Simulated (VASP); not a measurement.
# Ta (Im-3m) in VASP: single point with PBEsol+D4

Aim: the single point of Ta with PBEsol+D4.

Program: VASP 6.6.1. These are calculated values, not measurements. Logs are shortened: lines on timing, memory, paths and dates and some standing lists are left out, and cuts for length are marked.

## Step 1: The cell of the first run

It takes space group Im-3m (No. 229, cubic). The conventional cell has a = 3.272 Å, b = 3.272 Å, c = 3.272 Å, α = 90.00°, β = 90.00°, γ = 90.00°. Ta (site symmetry m-3m) has 14 Ta at 2.83 to 3.27 Å within 3.7 Å.

## Step 2: Single point, PBEsol+D4

INCAR reads:

```
SYSTEM = Ta
ALGO     = Normal         ! electronic algorithm
EDIFF    = 1E-6           ! SCF threshold, eV
ENCUT    = 500            ! plane-wave cutoff, eV
GGA      = PS             ! functional
GGA_COMPAT= .False.      
ISIF     = 2              ! what is computed and relaxed
ISMEAR   = 0              ! smearing method
IVDW     = 13             ! dispersion correction
LASPH    = .True.         ! aspherical terms in the spheres
LCHARG   = .False.        ! write CHGCAR
LREAL    = .False.        ! projectors in reciprocal space
LWAVE    = .False.        ! write WAVECAR
NBANDS   = 12             ! bands
NELM     = 120            ! most SCF steps
PREC     = Accurate       ! precision mode
SIGMA    = 0.1            ! smearing width, eV
```

KPOINTS reads:

```
k-points
0
Gamma
  18 18 18
  0 0 0
```

POSCAR reads:

```
Ta
1.0
   -1.6358967572      1.6358967572      1.6358967572
    1.6358967572     -1.6358967572      1.6358967572
    1.6358967572      1.6358967572     -1.6358967572
Ta
1
Direct
    0.0000000000      0.0000000000      0.0000000000
```

Potentials or basis: VASP PAW PBE potentials, release 64 (Ta_pv).

Command:

```
$ cat potpaw_PBE.64/Ta_pv/POTCAR > POTCAR
$ mpirun -np 1 vasp_std > vasp.out
```

OUTCAR:

```text
SYSTEM = Ta
   EDIFF = 1E-6
   ENCUT = 500
   GGA = PS
   ISIF = 2
   ISMEAR = 0
   IVDW = 13
   LASPH = .True.
   LREAL = .False.
   NELM = 120
   PREC = Accurate

 ion  position               nearest neighbor table
   1  0.000  0.000  0.000-

  LATTYP: Found a body centered cubic cell.
 ALAT       =     3.2717935144

  Lattice vectors:

 A1 = (  -1.6358967572,   1.6358967572,   1.6358967572)
 A2 = (   1.6358967572,  -1.6358967572,   1.6358967572)
 A3 = (   1.6358967572,   1.6358967572,  -1.6358967572)

Analysis of symmetry for initial positions (statically):
=====================================================================
 Subroutine PRICEL returns:
 Original cell was already a primitive cell.

 Routine SETGRP: Setting up the symmetry group for a
 body centered cubic supercell.

 Subroutine GETGRP returns: Found 48 space group operations
 (whereof 48 operations were pure point group operations)
 out of a pool of 48 trial point group operations.

The static configuration has the point symmetry O_h .

Analysis of symmetry for dynamics (positions and initial velocities):
=====================================================================
 Subroutine PRICEL returns:
 Original cell was already a primitive cell.

 Routine SETGRP: Setting up the symmetry group for a
 body centered cubic supercell.

 Subroutine GETGRP returns: Found 48 space group operations
 (whereof 48 operations were pure point group operations)
 out of a pool of 48 trial point group operations.

The dynamic configuration has the point symmetry O_h .

 Subroutine INISYM returns: Found 48 space group operations
 (whereof 48 operations are pure point group operations),
 and found     1 'primitive' translations

----------------------------------------------------------------------------------------

                                     Primitive cell

  volume of cell :      17.5117

  direct lattice vectors                    reciprocal lattice vectors
    -1.635896757  1.635896757  1.635896757     0.000000000  0.305642760  0.305642760
     1.635896757 -1.635896757  1.635896757     0.305642760  0.000000000  0.305642760
     1.635896757  1.635896757 -1.635896757     0.305642760  0.305642760  0.000000000

  length of vectors
     2.833456299  2.833456299  2.833456299     0.432244136  0.432244136  0.432244136

  position of ions in fractional coordinates (direct lattice)
     0.000000000  0.000000000  0.000000000

  ion indices of the primitive-cell ions
   primitive index   ion index
                 1           1

----------------------------------------------------------------------------------------

 KPOINTS: k-points

Automatic generation of k-mesh.
 Grid dimensions read from file:
 generate k-points for:   18   18   18

 Generating k-lattice:

  Cartesian coordinates                     Fractional coordinates (reciprocal lattice)
     0.000000000  0.016980153  0.016980153     0.055555556  0.000000000  0.000000000
     0.016980153  0.000000000  0.016980153     0.000000000  0.055555556  0.000000000
     0.016980153  0.016980153  0.000000000     0.000000000  0.000000000  0.055555556

  Length of vectors
     0.024013563  0.024013563  0.024013563

  Shift w.r.t. Gamma in fractional coordinates (k-lattice)
     0.000000000  0.000000000  0.000000000

 Subroutine IBZKPT returns following result:
 ===========================================

 Found    195 irreducible k-points:

 Following reciprocal coordinates:
            Coordinates               Weight
  0.000000  0.000000  0.000000      1.000000
  0.055556  0.000000  0.000000     12.000000
  0.111111  0.000000  0.000000     12.000000
  0.166667  0.000000  0.000000     12.000000
  0.222222  0.000000  0.000000     12.000000
  0.277778  0.000000  0.000000     12.000000
[... 16 lines left out ...]
  0.333333  0.111111 -0.000000     48.000000
  0.388889  0.111111  0.000000     48.000000
 [... further k-points ...]
   k-points           NKPTS =    195   k-points in BZ     NKDIM =    195   number of bands    NBANDS=     12
   number of dos      NEDOS =    301   number of ions     NIONS =      1
   total plane-waves  NPLWV =  13824
   dimension x,y,z NGX =    24 NGY =   24 NGZ =   24
   dimension x,y,z NGXF=    48 NGYF=   48 NGZF=   48
   ions per type =               1
   NGX,Y,Z   is equivalent  to a cutoff of  14.08, 14.08, 14.08 a.u.
   NGXF,Y,Z  is equivalent  to a cutoff of  28.16, 28.16, 28.16 a.u.
 SYSTEM =  Ta
   PREC   = accura    normal or accurate (medium, high low for compatibility)
   ISTART =      0    job   : 0-new  1-cont  2-samecut
   ICHARG =      2    charge: 1-file 2-atom 10-const
   ISPIN  =      1    spin polarized calculation?
   LNONCOLLINEAR =      F non collinear calculations
   LSORBIT =      F    spin-orbit coupling
   LASPH  =      T    aspherical Exc in radial PAW
   ENCUT  =  500.0 eV  36.75 Ry    6.06 a.u.   5.17  5.17  5.17*2*pi/ulx,y,z
   NELM   =    120;   NELMIN=  2; NELMDL= -5     # of ELM steps
   EDIFF  = 0.1E-05   stopping-criterion for ELM
   LREAL  =      F    real-space projection
   EDIFFG = 0.1E-04   stopping-criterion for IOM
   NSW    =      0    number of steps for IOM
   IBRION =     -1    ionic relax: 0-MD 1-quasi-New 2-CG
   NFREE  =      0    steps in history (QN), initial steepest desc. (CG)
   ISIF   =      2    stress and relaxation
   ISYM   =      2    0-nonsym 1-usesym 2-fastsym
   POTIM  = 0.5000    time-step for ionic-motion
   TEBEG  =    0.0;   TEEND  =   0.0 temperature during run
   PSTRESS=    0.0 pullay stress
   NELECT =      11.0000    total number of electrons
   NUPDOWN=      -1.0000    fix difference up-down
   EMIN   =  10.00;   EMAX   =-10.00  energy-range for DOS
   EFERMI =   0.00;   METHOD = LEGACY
   ISMEAR =     0;   SIGMA  =   0.10  broadening in eV -4-tet -1-fermi 0-gaus
   EFERMI_NEDOS =   21; number of points for ismear=-14 and -15
   IALGO  =     38    algorithm
   IMIX   =      4    mixing-type and parameters
     AMIX     =   0.40;   BMIX     =  1.00
     AMIX_MAG =   1.60;   BMIX_MAG =  1.00
  volume/ion in A,a.u.               =      17.51       118.17
  Fermi-wavevector in a.u.,A,eV,Ry     =   1.402049  2.649488 26.745533  1.965741
  Thomas-Fermi vector in A             =   2.524849
   LORBIT       =      0    0 simple, 1 ext, 2 COOP (PROOUT), +10 PAW based schemes
   GGA     = PS    functional components
   LHFCALC =     F    Hartree Fock is set to
   AEXX    =    0.0000 exact exchange contribution
   IVDW    =    13    specifies the selected vdW correction
   LEPSILON=     F    determine dielectric tensor
   LRPA    =     F    only Hartree local field effects (RPA)
 non-spin polarized calculation
 Gauss-broadening in eV      SIGMA  =   0.10
  energy-cutoff  :      500.00
  volume of cell :       17.51
 maximum number of plane-waves:       466
 NGX is ok and might be reduce to    24

 number of electron      11.0000001 magnetization

 Free energy of the ion-electron system (eV)
  ---------------------------------------------------
  ext. energy  EPLUGINS =         0.00000000
  ---------------------------------------------------
  free energy    TOTEN  =       -12.55434266 eV

  energy without entropy =      -12.54848162  energy(sigma->0) =      -12.55141214

 E-fermi :   5.5575     XC(G=0): -12.8728

 val. band max:        5.5547008019   @ k =  -0.2778   0.3889   0.1111
 cond. band min:       5.5602966699   @ k =   0.1111   0.1111   0.0000
 fundamental gap:      0.0055958680
 Fermi energy:         5.5575365132

 k-point     1 :       0.0000    0.0000    0.0000
  band No.  band energies     occupation
      1     -27.3600      2.00000
      2     -27.3600      2.00000
      3     -27.3600      2.00000
      4      -2.4875      2.00000
      5       6.2702      0.00000
      6       6.2702      0.00000
      7       6.2702      0.00000
      8       9.6414      0.00000
      9       9.6414      0.00000
     10      20.7231      0.00000
     11      20.7231      0.00000
     12      20.7231      0.00000

 k-point     2 :       0.0556    0.0000    0.0000
  band No.  band energies     occupation
      1     -27.4029      2.00000
      2     -27.3731      2.00000
      3     -27.3603      2.00000
      4      -2.3436      2.00000
      5       6.1759      0.00000
      6       6.2441      0.00000
      7       6.4110      0.00000
      8       9.4843      0.00000
      9       9.6411      0.00000
     10      20.3132      0.00000
     11      20.8553      0.00000
     12      20.9739      0.00000

 k-point     3 :       0.1111    0.0000    0.0000
  band No.  band energies     occupation
      1     -27.5248      2.00000
      2     -27.4104      2.00000
      3     -27.3611      2.00000
      4      -1.9277      2.00000
      5       5.9163      0.00000
      6       6.1331      0.00000
      7       6.8291      0.00000
      8       9.1577      0.00000
      9       9.6487      0.00000
     10      20.3124      0.00000
     11      21.1905      0.00000
     12      21.7010      0.00000

 k-point     4 :       0.1667    0.0000    0.0000
  band No.  band energies     occupation
      1     -27.7073      2.00000
      2     -27.4672      2.00000
      3     -27.3622      2.00000
      4      -1.2892      2.00000
      5       5.5486      1.10045
      6       5.8852      0.00000
      7       7.5114      0.00000
      8       8.9367      0.00000
      9       9.6844      0.00000
     10      20.3115      0.00000
     11      21.4957      0.00000
     12      22.8411      0.00000

 k-point     5 :       0.2222    0.0000    0.0000
  band No.  band energies     occupation
      1     -27.9246      2.00000
      2     -27.5360      2.00000
      3     -27.3637      2.00000
      4      -0.5208      2.00000
      5       5.1379      2.00000
      6       5.5631      0.93725
      7       8.4345      0.00000
      8       8.9568      0.00000
      9       9.7695      0.00000
     10      20.3086      0.00000
     11      21.3254      0.00000
     12      23.2457      0.00000
[... 228 lines left out ...]
      1     -28.1776      2.00000
      2     -27.6215      2.00000
      3     -27.4177      2.00000
      4       0.5912      2.00000
      5       4.7150      2.00000
      6       5.0562      2.00000
      7       8.7671      0.00000
      8      10.1278      0.00000
      9      10.2895      0.00000
     10      20.2765      0.00000
     11      20.6428      0.00000
     12      22.2944      0.00000

 k-point    22 :       0.2778    0.1111    0.0000
  band No.  band energies     occupation
      1     -28.3502      2.00000
      2     -27.7023      2.00000
      3     -27.4217      2.00000
      4       1.1515      2.00000
      5       4.4051      2.00000
      6       5.1762      2.00000
      7       9.0583      0.00000
      8      10.4194      0.00000
      9      11.4128      0.00000
     10      19.4139      0.00000
     11      20.3082      0.00000
     12      20.9749      0.00000

 k-point    23 :       0.3333    0.1111   -0.0000
  band No.  band energies     occupation
      1     -28.4871      2.00000
      2     -27.7688      2.00000
      3     -27.4244      2.00000
      4       1.4001      2.00000
      5       4.1805      2.00000
      6       5.6784      0.08730
      7       9.3302      0.00000
      8      10.5521      0.00000
      9      12.6880      0.00000
     10      18.3608      0.00000
     11      19.5871      0.00000
     12      20.3449      0.00000

 k-point    24 :       0.3889    0.1111    0.0000
  band No.  band energies     occupation
      1     -28.5747      2.00000
      2     -27.8122      2.00000
      3     -27.4261      2.00000
      4       1.4474      2.00000
      5       4.0423      2.00000
      6       6.3020      0.00000
      7       9.4013      0.00000
      8      10.7524      0.00000
      9      13.7350      0.00000
     10      17.4397      0.00000
     11      18.7714      0.00000
     12      20.3323      0.00000

 [... further k-points ...]

------------------------ aborting loop because EDIFF is reached ----------------------------------------

  DFT-D4 for vdW energy calculation

  Edisp (eV):   -0.19096

  FORCE on cell =-STRESS in cart. coord.  units (eV):
  Direction    XX          YY          ZZ          XY          YZ          ZX
  --------------------------------------------------------------------------------------
  -------------------------------------------------------------------------------------
  Total       0.02310     0.02310     0.02310     0.00000    -0.00000     0.00000
  in kB       2.11370     2.11370     2.11370     0.00000    -0.00000     0.00000
  external pressure =        2.11 kB  Pullay stress =        0.00 kB

 VOLUME and BASIS-vectors are now :
 -----------------------------------------------------------------------------
  energy-cutoff  :      500.00
  volume of cell :       17.51
      direct lattice vectors                 reciprocal lattice vectors
    -1.635896757  1.635896757  1.635896757     0.000000000  0.305642760  0.305642760
     1.635896757 -1.635896757  1.635896757     0.305642760  0.000000000  0.305642760
     1.635896757  1.635896757 -1.635896757     0.305642760  0.305642760  0.000000000

 POSITION                                       TOTAL-FORCE (eV/Angst)
 -----------------------------------------------------------------------------------
      0.00000      0.00000      0.00000        -0.000000      0.000000     -0.000000
 -----------------------------------------------------------------------------------
    total drift:                               -0.000000      0.000000      0.000000

  FREE ENERGIE OF THE ION-ELECTRON SYSTEM (eV)
  ---------------------------------------------------
  free  energy   TOTEN  =       -12.7453047854 eV

  energy  without entropy=      -12.7394437518  energy(sigma->0) =      -12.74237427
```

Wall time 23 s (1 thread of Intel Xeon (Emerald Rapids), shared host); peak memory 0.17 GiB.

What came out:

* Free energy: -12.7453 eV
* Pressure: 0.2 GPa
* Band gap on the k mesh: zero (an odd number of electrons rules out a gap without spin polarisation)
* Dispersion energy per atom: -0.191 eV

Levels at points of the mesh, in eV from the Fermi level:
| k point | band 3 | band 4 | band 5 | band 6 | band 7 | band 8 |
| --- | --- | --- | --- | --- | --- | --- |
| (0.00, 0.00, 0.00) | -32.92 | -8.05 | 0.71 | 0.71 | 0.71 | 4.08 |
| (0.50, 0.00, 0.00) | -32.93 | -4.53 | -1.65 | 1.74 | 3.98 | 5.05 |
| (0.50, 0.50, 0.50) | -33.82 | -3.99 | -3.99 | 7.07 | 7.07 | 7.07 |

Caveat: the PAW data sets were made with another functional, which shifts forces and pressure a little; spin-orbit coupling is left out, which moves the levels of the heavy elements.
